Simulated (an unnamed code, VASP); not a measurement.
## Cs: VASP beside the unnamed code

File INCAR:

```
ALGO     = Normal         # electronic algorithm
EDIFF    = 1E-7           # SCF threshold, eV
ENCUT    = 520            # plane-wave cutoff, eV
GGA      = CA             # functional
ISIF     = 2              # what is computed and relaxed
ISMEAR   = -1             # smearing method
LASPH    = True           # aspherical terms in the spheres
LCHARG   = False          # write CHGCAR
LREAL    = False          # projectors in reciprocal space
LWAVE    = False          # write WAVECAR
NBANDS   = 26             # bands
NELM     = 60             # most SCF steps
PREC     = Accurate       # precision mode
SIGMA    = 0.1            # smearing width, eV
```

Contents of KPOINTS:

```
k-points
0
Gamma
  8 8 3
```

File POSCAR:

```
Cs
1.0
    5.2055015844      0.0000000000      0.0000000000
   -2.6027507922      4.5080966115      0.0000000000
    0.0000000000      0.0000000000     17.0582681679
Cs
4
Direct
    0.0000000000      1.0000000000      0.0000000000
    0.0000000000      1.0000000000      0.5000000000
    0.3333333333      0.6666666667      0.2500000000
    0.6666666667      0.3333333333      0.7500000000
```

Input for the unnamed code:

```yaml
crystal:
  lattice:
    - [5.2055015844, 0.0, 0.0]
    - [-2.6027507922, 4.5080966115, 0.0]
    - [0.0, 0.0, 17.0582681679]
  atoms:
    - { symbol: Cs, position: [0.0, 1.0, 0.0] }
    - { symbol: Cs, position: [0.0, 1.0, 0.5] }
    - { symbol: Cs, position: [0.3333333333, 0.6666666667, 0.25] }
    - { symbol: Cs, position: [0.6666666667, 0.3333333333, 0.75] }
hamiltonian:
  xc: lda
  pseudopotentials:
    kind: paw
    paw:
      Cs: "pseudopotentials/Cs.paw"
basis:
  ecutwfc: 420
  fft_grid_basis: typed
kpoints:
  mp_grid: { grid: [8, 8, 3], shift: [0, 0, 0] }
magnetization:
  spin_polarized: false
scf:
  occupations: { method: fermi_dirac, width: 0.1 }
  lower_state_search: "off"
output:
  stress: true
```

Alike in both runs: task single point; functional LDA; k mesh 8 × 8 × 3; occupations fermi-dirac, width 0.1 eV; no spin polarisation.

```csv
,VASP,unnamed code
version,VASP 6.6.1,unnamed code
potentials or method,"VASP PAW LDA potentials, release 64 (Cs_sv), cutoff 520 eV","plane waves (420 eV) with PAW, scalar-relativistic"
valence electrons in the cell,36,36
```

```csv
,VASP,unnamed code,unnamed code less VASP
pressure (GPa),-0.1,-0.1,+0.01
```

LDA's correlation is that of Perdew and Zunger in VASP and of Perdew and Wang (1992) in the unnamed code.

Neither program's run includes spin-orbit coupling.
